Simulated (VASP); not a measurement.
A run of VASP 6.6.1 is set up as follows.

The input INCAR:

```
  ALGO = Normal
  EDIFF = 1E-6
  ENCUT = 840
  GGA = PS
  GGA_COMPAT = False
  ISIF = 2
  ISMEAR = 0
  ISPIN = 2
  ISYM = 0
  IVDW = 13
  LASPH = True
  LCHARG = False
  LORBIT = 11
  LREAL = False
  LWAVE = False
  MAGMOM = 0 -4 0 0 0
  NBANDS = 37
  NELM = 200
  PREC = Accurate
  SIGMA = 0.1
```

The input KPOINTS:

```
k-points
0
Gamma
  3 1 2
```

POSCAR

```
Mg2CdN2
1.0
    3.4429283656      0.0000000000      0.0000000000
   -1.7214641828      2.9816634281      0.0000000000
    0.0000000000      0.0000000000      5.7986440527
Mg Cd N
2 1 2
Direct
    0.6666666667      0.3333333333      0.1534420000
    0.3333333333      0.6666666667      0.8465580000
    0.0000000000      0.0000000000      0.5000000000
    0.6666666667      0.3333333333      0.7722310000
    0.3333333333      0.6666666667      0.2277690000
```

Potentials or basis: VASP PAW PBE potentials, release 64 (Mg_sv, Cd_sv_GW, N).

Command:

```console
$ cat potpaw_PBE.64/Mg_sv/POTCAR potpaw_PBE.64/Cd_sv_GW/POTCAR potpaw_PBE.64/N/POTCAR > POTCAR
$ mpirun -np 1 vasp_std > vasp.out
```

(1) Predict the pressure.

(2) Estimate the net moment.

(3) Estimate the dispersion energy per atom.

(4) Estimate the largest force.

Results:

(1) 4.9 GPa.

(2) 0.00 μB per cell.

(3) -0.141 eV.

(4) 1.345 eV/Å.

Caveat: the k points lie up to 1.86 Å⁻¹ apart, too coarse for converged energies, forces and pressures; the PAW data sets were made with another functional, which shifts forces and pressure a little.

Cost: the PBEsol+D4 single point behind this (5 atoms in its input) took 53 s of wall time on one MPI rank of Intel Xeon Platinum 8375C (Ice Lake). The host was shared, so the time is rough.
